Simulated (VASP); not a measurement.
Crystal: Al.

```
CELL_PARAMETERS angstrom
1.52445 0.88014 1.96857
-1.52445 0.88014 1.96857
0.00000 -1.76029 1.96857
ATOMIC_POSITIONS crystal
Al 0.00000 0.00000 0.00000
```

| Item | Value |
| --- | --- |
| Program | VASP 6.6.1 |
| Task | relaxation of cell and atoms |
| Functional | r2SCAN |
| Potentials or basis | VASP PAW PBE potentials, release 64 (Al) |
| Cutoff | 550 eV |
| k mesh | 9 × 9 × 9 |
| Occupations | gaussian, width 0.1 eV |
| Spin | no spin polarisation |

At the start: pressure 6.5 GPa; volume 15.85 Å³/atom.

Task: How do energy, volume and symmetry change on relaxing?

Result: Over 12 steps the energy falls by 126.8 meV/atom and the volume is 15.92 Å³/atom (+0.5 %); space group R-3m (No. 166, to 0.1 Å) before and after.

Step by step:
| step | energy change (eV) | largest force (eV/Å) | pressure (GPa) | volume (Å³) |
| --- | --- | --- | --- | --- |
| 1 | 0.0000 | 0.0000 | 6.47 | 15.85 |
| 2 | -0.0767 | 0.0000 | -4.21 | 17.32 |
| 3 | -0.0765 | 0.0000 | -5.41 | 17.56 |
| 4 | -0.0771 | 0.0000 | -4.78 | 17.43 |
| 5 | -0.1181 | 0.0000 | -3.58 | 16.71 |
| 6 | -0.1206 | 0.0000 | -3.18 | 16.56 |
| 7 | -0.1211 | 0.0000 | -1.97 | 16.26 |
| 8 | -0.1212 | 0.0000 | -2.47 | 16.37 |
| 9 | -0.1257 | 0.0000 | 1.42 | 15.73 |
| 10 | -0.1263 | 0.0000 | 0.40 | 15.88 |
| 11 | -0.1263 | 0.0000 | 0.34 | 15.89 |
| 12 | -0.1268 | 0.0000 | 0.30 | 15.92 |

Final structure:
```
Al
1.0
     1.43946    0.83107    2.21829
    -1.43946    0.83107    2.21829
     0.00000   -1.66214    2.21829
Al
1
Direct
  0.00000 0.00000 0.00000
```

Caveat: the PAW data sets were made with another functional, which shifts forces and pressure a little.

Cost: the r2SCAN cell relaxation behind this took 4.2 min (wall time) on one MPI rank of Intel Xeon (Emerald Rapids). The command was `mpirun -np 1 vasp_std > vasp.out`. The host was shared with other jobs, which can slow a run.
